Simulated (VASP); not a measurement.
# Ga (Pm-3m) in VASP: notebook

The runs below take Ga through electric field gradients, with PBE.

Program: VASP 6.6.1. These are calculated values, not measurements. Logs are shortened: lines on timing, memory, paths and dates and some standing lists are left out, and cuts for length are marked.

## 1. The cell of the first run

The structure is cubic, space group Pm-3m (No. 221). The conventional cell has a = 2.681 Å, b = 2.681 Å, c = 2.681 Å, α = 90.00°, β = 90.00°, γ = 90.00°. Within 3.5 Å of Ga (site symmetry m-3m) lie 6 Ga at 2.68 Å.

## 2. Electric field gradients, PBE (volume scaled by 0.96)

Contents of INCAR:

```
SYSTEM = Ga
PREC     = Accurate       ! precision mode
ENCUT    = 520            ! plane-wave cutoff, eV
EDIFF    = 1E-8           ! SCF threshold, eV
ISMEAR   = -1             ! smearing method
SIGMA    = 0.08           ! smearing width, eV
LREAL    = .False.        ! projectors in reciprocal space
LASPH    = .True.         ! aspherical terms in the spheres
NELM     = 80             ! most SCF steps
ALGO     = Normal         ! electronic algorithm
ISIF     = 2              ! what is computed and relaxed
LWAVE    = .False.        ! write WAVECAR
LCHARG   = .False.        ! write CHGCAR
GGA      = PE             ! functional
LEFG     = .True.       
NBANDS   = 12             ! bands
```

Contents of KPOINTS:

```
regular mesh
0
Gamma
  16 16 16
  0 0 0
```

Contents of POSCAR:

```
Ga
1.0
    2.6805843851      0.0000000000      0.0000000000
    0.0000000000      2.6805843851      0.0000000000
    0.0000000000      0.0000000000      2.6805843851
Ga
1
Direct
    0.0000000000      0.0000000000      0.0000000000
```

Potentials or basis: VASP PAW PBE potentials, release 64 (Ga_d).

Command:

```
$ cat potpaw_PBE.64/Ga_d/POTCAR > POTCAR
$ mpirun -np 1 vasp_std > vasp.out
```

OUTCAR:

```text
SYSTEM = Ga
   PREC = Accurate
   ENCUT = 520
   EDIFF = 1E-8
   ISMEAR = -1
   LREAL = .False.
   LASPH = .True.
   NELM = 80
   ISIF = 2
   GGA = PE

 ion  position               nearest neighbor table
   1  0.000  0.000  0.000-

  LATTYP: Found a simple cubic cell.
 ALAT       =     2.6805843851

  Lattice vectors:

 A1 = (   2.6805843851,   0.0000000000,   0.0000000000)
 A2 = (   0.0000000000,   2.6805843851,   0.0000000000)
 A3 = (   0.0000000000,   0.0000000000,   2.6805843851)

Analysis of symmetry for initial positions (statically):
=====================================================================
 Subroutine PRICEL returns:
 Original cell was already a primitive cell.

 Routine SETGRP: Setting up the symmetry group for a
 simple cubic supercell.

 Subroutine GETGRP returns: Found 48 space group operations
 (whereof 48 operations were pure point group operations)
 out of a pool of 48 trial point group operations.

The static configuration has the point symmetry O_h .

Analysis of symmetry for dynamics (positions and initial velocities):
=====================================================================
 Subroutine PRICEL returns:
 Original cell was already a primitive cell.

 Routine SETGRP: Setting up the symmetry group for a
 simple cubic supercell.

 Subroutine GETGRP returns: Found 48 space group operations
 (whereof 48 operations were pure point group operations)
 out of a pool of 48 trial point group operations.

The dynamic configuration has the point symmetry O_h .

 Subroutine INISYM returns: Found 48 space group operations
 (whereof 48 operations are pure point group operations),
 and found     1 'primitive' translations

----------------------------------------------------------------------------------------

                                     Primitive cell

  volume of cell :      19.2614

  direct lattice vectors                    reciprocal lattice vectors
     2.680584385  0.000000000  0.000000000     0.373052983  0.000000000  0.000000000
     0.000000000  2.680584385  0.000000000     0.000000000  0.373052983  0.000000000
     0.000000000  0.000000000  2.680584385     0.000000000  0.000000000  0.373052983
[... 118 lines left out ...]
   NGX =  9   NGY =  9   NGZ =  9

 number of electron      13.0000005 magnetization

 Free energy of the ion-electron system (eV)
  ---------------------------------------------------
  ext. energy  EPLUGINS =         0.00000000
  ---------------------------------------------------
  free energy    TOTEN  =        -2.82309392 eV

  energy without entropy =       -2.81405962  energy(sigma->0) =       -2.81857677

 E-fermi :   5.1027     XC(G=0): -10.8328

 val. band max:        5.0237065751   @ k =   0.3750   0.2500   0.1875
 cond. band min:       5.1181468921   @ k =   0.3125   0.1250   0.0000
 fundamental gap:      0.0944403169
 Fermi energy:         5.1026953104

 k-point     1 :       0.0000    0.0000    0.0000
  band No.  band energies     occupation
      1     -10.0689      2.00000
      2     -10.0689      2.00000
      3      -9.5045      2.00000
      4      -9.5045      2.00000
      5      -9.5045      2.00000
      6      -5.7346      2.00000
      7      14.3288      0.00000
      8      14.3288      0.00000
      9      14.3288      0.00000
     10      17.2446      0.00000
     11      17.2446      0.00000
     12      19.9232      0.00000
[... 331 lines left out ...]
 k-point    24 :       0.5000    0.1250    0.0000
  band No.  band energies     occupation
      1      -9.9855      2.00000
      2      -9.7023      2.00000
      3      -9.6838      2.00000
      4      -9.6562      2.00000
      5      -9.5128      2.00000
      6      -0.8629      2.00000
      7       1.1523      2.00000
      8      14.7696      0.00000
      9      18.0206      0.00000
     10      18.2839      0.00000
     11      22.6336      0.00000
     12      22.8629      0.00000

 [... further k-points ...]
[... 5 lines left out ...]
  --------------------------------------------------------------------------------------
  -------------------------------------------------------------------------------------
  Total        0.2786538      0.2786538      0.2786538     -0.0000000      0.0000000     -0.0000000
  in kB       23.1785923     23.1785923     23.1785923     -0.0000000      0.0000000     -0.0000000
  external PRESSURE =      23.1785923 kB  Pullay stress =       0.0000000 kB

 VOLUME and BASIS-vectors are now :
 -----------------------------------------------------------------------------
  energy-cutoff  :      520.00
  volume of cell :       19.26
      direct lattice vectors                 reciprocal lattice vectors
     2.680584385  0.000000000  0.000000000     0.373052983  0.000000000  0.000000000
     0.000000000  2.680584385  0.000000000     0.000000000  0.373052983  0.000000000
     0.000000000  0.000000000  2.680584385     0.000000000  0.000000000  0.373052983

 POSITION                                       TOTAL-FORCE (eV/Angst)
 -----------------------------------------------------------------------------------
      0.00000      0.00000      0.00000         0.000000      0.000000      0.000000
 -----------------------------------------------------------------------------------
    total drift:                               -0.000000      0.000000      0.000000

  FREE ENERGIE OF THE ION-ELECTRON SYSTEM (eV)
  ---------------------------------------------------
  free  energy   TOTEN  =        -2.8230939176 eV

  energy  without entropy=       -2.8140596203  energy(sigma->0) =       -2.81857677

 Electric field gradients (V/A^2)
---------------------------------------------------------------------
 ion       V_xx      V_yy      V_zz      V_xy      V_xz      V_yz
---------------------------------------------------------------------
   1       0.000     0.000    -0.000     0.000    -0.000    -0.000
---------------------------------------------------------------------

 Electric field gradients after diagonalization (V/A^2)
 (convention: |V_zz| > |V_xx| > |V_yy|)
----------------------------------------------------------------------
 ion       V_xx      V_yy      V_zz     asymmetry (V_yy - V_xx)/ V_zz
----------------------------------------------------------------------
   1       0.000     0.000    -0.000       0.163
----------------------------------------------------------------------

           NMR quadrupolar parameters

 Cq : quadrupolar parameter    Cq=e*Q*V_zz/h
 eta: asymmetry parameters     (V_yy - V_xx)/ V_zz
 Q  : nuclear electric quadrupole moment in mb (millibarn)
----------------------------------------------------------------------
 ion       Cq(MHz)       eta       Q (mb)
----------------------------------------------------------------------
   1      -0.000       0.163       1.000
----------------------------------------------------------------------
```

OSZICAR:

```text
N       E                     dE             d eps       ncg     rms          rms(c)
DAV:   1     0.449203367201E+02    0.44920E+02   -0.66909E+03  4256   0.187E+03
DAV:   2    -0.478185843433E+00   -0.45399E+02   -0.43790E+02  4192   0.268E+02
DAV:   3    -0.282469593166E+01   -0.23465E+01   -0.23416E+01  4572   0.474E+01
DAV:   4    -0.284555849629E+01   -0.20863E-01   -0.20859E-01  4472   0.479E+00
DAV:   5    -0.284578493003E+01   -0.22643E-03   -0.22643E-03  4684   0.471E-01    0.954E-01
DAV:   6    -0.282575576563E+01    0.20029E-01   -0.42554E-02  4828   0.406E+00    0.471E-01
DAV:   7    -0.282330854336E+01    0.24472E-02   -0.69910E-03  5420   0.137E+00    0.140E-01
DAV:   8    -0.282308768852E+01    0.22085E-03   -0.72571E-04  4488   0.434E-01    0.146E-02
DAV:   9    -0.282309388932E+01   -0.62008E-05   -0.11759E-05  4604   0.355E-02    0.349E-03
DAV:  10    -0.282309410580E+01   -0.21648E-06   -0.58358E-07  4960   0.114E-02    0.554E-04
DAV:  11    -0.282309396106E+01    0.14474E-06   -0.21118E-08  4312   0.223E-03    0.194E-04
DAV:  12    -0.282309390770E+01    0.53357E-07   -0.19460E-09  2704   0.433E-04    0.266E-05
DAV:  13    -0.282309391764E+01   -0.99435E-08   -0.20865E-10  2260   0.150E-04
   1 F= -.28230939E+01 E0= -.28185768E+01  d E =-.903430E-02
```

Wall time 10 s (1 thread of Intel Xeon 6975P-C (Granite Rapids), shared host); peak memory 0.14 GiB.

What came out:

```yaml
Free_energy: -2.8231 eV
Pressure: 2.3 GPa
```

Caveat: the cell differs from its parent crystal (volume scaled by 0.96); without QUAD_EFG the Cq values of the log hold for a quadrupole moment of 1 mb, not for the nuclei.

## 3. Electric field gradients, PBE (volume scaled by 0.98)

Contents of INCAR:

```
SYSTEM = Ga
  ALGO = Normal
  EDIFF = 1E-8
  ENCUT = 520
  GGA = PE
  ISIF = 2
  ISMEAR = -1
  LASPH = .True.
  LCHARG = .False.
  LEFG = .True.
  LREAL = .False.
  LWAVE = .False.
  NBANDS = 12
  NELM = 100
  PREC = Accurate
  SIGMA = 0.08
```

Contents of KPOINTS:

```
k-points
0
Gamma
  16 16 16
  0 0 0
```

Contents of POSCAR:

```
Ga
1.0
    2.6990717582      0.0000000000      0.0000000000
    0.0000000000      2.6990717582      0.0000000000
    0.0000000000      0.0000000000      2.6990717582
Ga
1
Direct
    0.0000000000      0.0000000000      0.0000000000
```

Potentials or basis: VASP PAW PBE potentials, release 64 (Ga_d).

Command:

```
$ cat potpaw_PBE.64/Ga_d/POTCAR > POTCAR
$ mpirun -np 1 vasp_std > vasp.out
```

OUTCAR:

```text
SYSTEM = Ga
   EDIFF = 1E-8
   ENCUT = 520
   GGA = PE
   ISIF = 2
   ISMEAR = -1
   LASPH = .True.
   LREAL = .False.
   NELM = 100
   PREC = Accurate

 ion  position               nearest neighbor table
   1  0.000  0.000  0.000-

  LATTYP: Found a simple cubic cell.
 ALAT       =     2.6990717582

  Lattice vectors:

 A1 = (   2.6990717582,   0.0000000000,   0.0000000000)
 A2 = (   0.0000000000,   2.6990717582,   0.0000000000)
 A3 = (   0.0000000000,   0.0000000000,   2.6990717582)

Analysis of symmetry for initial positions (statically):
=====================================================================
 Subroutine PRICEL returns:
 Original cell was already a primitive cell.

 Routine SETGRP: Setting up the symmetry group for a
 simple cubic supercell.

 Subroutine GETGRP returns: Found 48 space group operations
 (whereof 48 operations were pure point group operations)
 out of a pool of 48 trial point group operations.

[... 537 lines left out ...]

 VOLUME and BASIS-vectors are now :
 -----------------------------------------------------------------------------
  energy-cutoff  :      520.00
  volume of cell :       19.66
      direct lattice vectors                 reciprocal lattice vectors
     2.699071758  0.000000000  0.000000000     0.370497745  0.000000000  0.000000000
     0.000000000  2.699071758  0.000000000     0.000000000  0.370497745  0.000000000
     0.000000000  0.000000000  2.699071758     0.000000000  0.000000000  0.370497745

 POSITION                                       TOTAL-FORCE (eV/Angst)
 -----------------------------------------------------------------------------------
      0.00000      0.00000      0.00000         0.000000      0.000000      0.000000
 -----------------------------------------------------------------------------------
    total drift:                                0.000000      0.000000      0.000000

  FREE ENERGIE OF THE ION-ELECTRON SYSTEM (eV)
  ---------------------------------------------------
  free  energy   TOTEN  =        -2.8274032468 eV

  energy  without entropy=       -2.8180955752  energy(sigma->0) =       -2.82274941

 Electric field gradients (V/A^2)
---------------------------------------------------------------------
 ion       V_xx      V_yy      V_zz      V_xy      V_xz      V_yz
---------------------------------------------------------------------
   1       0.000     0.000    -0.000     0.000     0.000     0.000
---------------------------------------------------------------------

 Electric field gradients after diagonalization (V/A^2)
 (convention: |V_zz| > |V_xx| > |V_yy|)
----------------------------------------------------------------------
 ion       V_xx      V_yy      V_zz     asymmetry (V_yy - V_xx)/ V_zz
----------------------------------------------------------------------
   1       0.000    -0.000     0.000      -0.689
----------------------------------------------------------------------

           NMR quadrupolar parameters

 Cq : quadrupolar parameter    Cq=e*Q*V_zz/h
 eta: asymmetry parameters     (V_yy - V_xx)/ V_zz
 Q  : nuclear electric quadrupole moment in mb (millibarn)
----------------------------------------------------------------------
 ion       Cq(MHz)       eta       Q (mb)
----------------------------------------------------------------------
   1       0.000      -0.689       1.000
----------------------------------------------------------------------
```

stdout:

```text
POSCAR found type information on POSCAR Ga
 POSCAR found :  1 types and       1 ions
 scaLAPACK will be used
 LDA part: xc-table for (Slater+PW92), standard interpolation
 POSCAR, INCAR and KPOINTS ok, starting setup
 FFT: planning ... GRIDC
 FFT: planning ... GRID_SOFT
 FFT: planning ... GRID
 WAVECAR not read
 entering main loop
ion   1
```

Wall time 14 s (1 thread of Intel Xeon 6975P-C (Granite Rapids), shared host); peak memory 0.15 GiB.

What came out:

* Free energy: -2.8274 eV
* Pressure: 1.1 GPa

Levels at points of the mesh, in eV from the Fermi level:
```csv
k point,band 4,band 5,band 6,band 7,band 8,band 9
"(0.00, 0.00, 0.00)",-14.61,-14.61,-10.70,9.08,9.08,9.08
"(0.50, 0.00, 0.00)",-14.76,-14.60,-6.24,-4.20,12.59,12.59
"(0.50, 0.50, 0.00)",-14.74,-14.47,-1.58,-0.69,-0.69,4.22
"(0.50, 0.50, 0.50)",-14.46,-14.46,2.66,2.66,2.66,3.99
```

Caveat: the cell differs from its parent crystal (volume scaled by 0.98); without QUAD_EFG the Cq values of the log hold for a quadrupole moment of 1 mb, not for the nuclei.

## 4. Electric field gradients, PBE

This run uses another cell than the first one, of 20.06 Å³/atom, 1.042 times its volume.

Contents of INCAR:

```
SYSTEM = Ga
PREC = Accurate ; ENCUT = 520
EDIFF = 1E-8 ; ISMEAR = -1
SIGMA = 0.08 ; LREAL = .False.
LASPH = .True. ; NELM = 100
ALGO = Normal ; ISIF = 2
LWAVE = .False. ; LCHARG = .False.
GGA = PE ; LEFG = .True.
NBANDS = 12
```

Contents of KPOINTS:

```
Automatic mesh
0
Gamma
  16 16 16
  0 0 0
```

Contents of POSCAR:

```
Ga
1.0
    2.7173092827      0.0000000000      0.0000000000
    0.0000000000      2.7173092827      0.0000000000
    0.0000000000      0.0000000000      2.7173092827
Ga
1
Direct
    0.0000000000      0.0000000000      0.0000000000
```

Potentials or basis: VASP PAW PBE potentials, release 64 (Ga_d).

Command:

```
$ cat potpaw_PBE.64/Ga_d/POTCAR > POTCAR
$ mpirun -np 1 vasp_std > vasp.out
```

OUTCAR:

```text
SYSTEM = Ga
   PREC = Accurate
   ENCUT = 520
   EDIFF = 1E-8
   ISMEAR = -1
   LREAL = .False.
   LASPH = .True.
   NELM = 100
   ISIF = 2
   GGA = PE

 ion  position               nearest neighbor table
   1  0.000  0.000  0.000-

  LATTYP: Found a simple cubic cell.
 ALAT       =     2.7173092827

  Lattice vectors:

 A1 = (   2.7173092827,   0.0000000000,   0.0000000000)
 A2 = (   0.0000000000,   2.7173092827,   0.0000000000)
 A3 = (   0.0000000000,   0.0000000000,   2.7173092827)

[... 563 lines left out ...]
    total drift:                               -0.000000      0.000000      0.000000

  FREE ENERGIE OF THE ION-ELECTRON SYSTEM (eV)
  ---------------------------------------------------
  free  energy   TOTEN  =        -2.8289634910 eV

  energy  without entropy=       -2.8192678915  energy(sigma->0) =       -2.82411569

 Electric field gradients (V/A^2)
---------------------------------------------------------------------
 ion       V_xx      V_yy      V_zz      V_xy      V_xz      V_yz
---------------------------------------------------------------------
   1       0.000     0.000     0.000    -0.000    -0.000    -0.000
---------------------------------------------------------------------

 Electric field gradients after diagonalization (V/A^2)
 (convention: |V_zz| > |V_xx| > |V_yy|)
----------------------------------------------------------------------
 ion       V_xx      V_yy      V_zz     asymmetry (V_yy - V_xx)/ V_zz
----------------------------------------------------------------------
   1       0.000     0.000     0.000      -0.406
----------------------------------------------------------------------

           NMR quadrupolar parameters

 Cq : quadrupolar parameter    Cq=e*Q*V_zz/h
 eta: asymmetry parameters     (V_yy - V_xx)/ V_zz
 Q  : nuclear electric quadrupole moment in mb (millibarn)
----------------------------------------------------------------------
 ion       Cq(MHz)       eta       Q (mb)
----------------------------------------------------------------------
   1       0.000      -0.406       1.000
----------------------------------------------------------------------
```

It took 15 s on 1 thread of Intel Xeon 6975P-C (Granite Rapids), shared host; peak memory 0.15 GiB.

What came out:

| Item | Value |
| --- | --- |
| Free energy | -2.8290 eV |
| Pressure | 0.1 GPa |

Caveat: without QUAD_EFG the Cq values of the log hold for a quadrupole moment of 1 mb, not for the nuclei.

(Part 1 of 2 ends here.)
